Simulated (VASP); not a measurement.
Wanted: the native input for a VASP 6.6.1 run.

| Quantity | Value |
| --- | --- |
| Task | single point |
| Functional | PBE |
| Dispersion | D3(BJ) |
| Potentials or basis | VASP PAW PBE potentials, release 64 (Se, Mo_sv) |
| Cutoff | 400 eV |
| k mesh | 9 × 9 × 1 |
| Occupations | gaussian, width 0.02 eV |
| Spin | no spin polarisation |
| Dipole correction | yes |
| Further INCAR settings | ALGO = Normal; EDIFF = 1e-06; NBANDS = 20; NELMDL = -8 |

The structure of MoSe2 lies in POSCAR:

```
MoSe2
1.0
    3.1950000000      0.0000000000      0.0000000000
   -1.5975000000      2.7669511651      0.0000000000
    0.0000000000      0.0000000000     32.6832869434
Se Mo
2 1
Direct
    0.3333333333      0.6666666667      0.4496264475
    0.3333333333      0.6666666667      0.5503507108
    0.0000000000      0.0000000000      0.4999876645
```

One way to write it, as run:

INCAR

```
  PREC = Accurate
  ENCUT = 400
  EDIFF = 1E-6
  ISMEAR = 0
  SIGMA = 0.02
  LREAL = False
  LASPH = True
  NELM = 120
  ALGO = Normal
  ISIF = 2
  LWAVE = False
  LCHARG = True
  LDIPOL = True
  IDIPOL = 3
  DIPOL = 0.5 0.5 0.500
  GGA = PE
  IVDW = 12
  LELF = True
  LVHAR = True
  LVACPOTAV = True
  NBANDS = 20
  GGA_COMPAT = False
  NELMDL = -8
```

KPOINTS

```
Automatic mesh
0
Gamma
  9 9 1
```

Potentials or basis: VASP PAW PBE potentials, release 64 (Se, Mo_sv).

Run with:

```console
$ cat potpaw_PBE.64/Se/POTCAR potpaw_PBE.64/Mo_sv/POTCAR > POTCAR
$ mpirun -np 1 vasp_std > vasp.out
```

Results of the run:

```yaml
Largest_force: 1.160 eV/Å
Band_gap_on_the_k_mesh: 1.74 eV (least direct gap 1.77 eV)
Dispersion_energy_per_atom: -0.369 eV
Ionisation_potential_of_the_upper_face: 5.27 eV
```

Run time: 2.7 min on 1 thread of Intel Xeon 8259CL (shared host), peak memory 0.35 GiB.
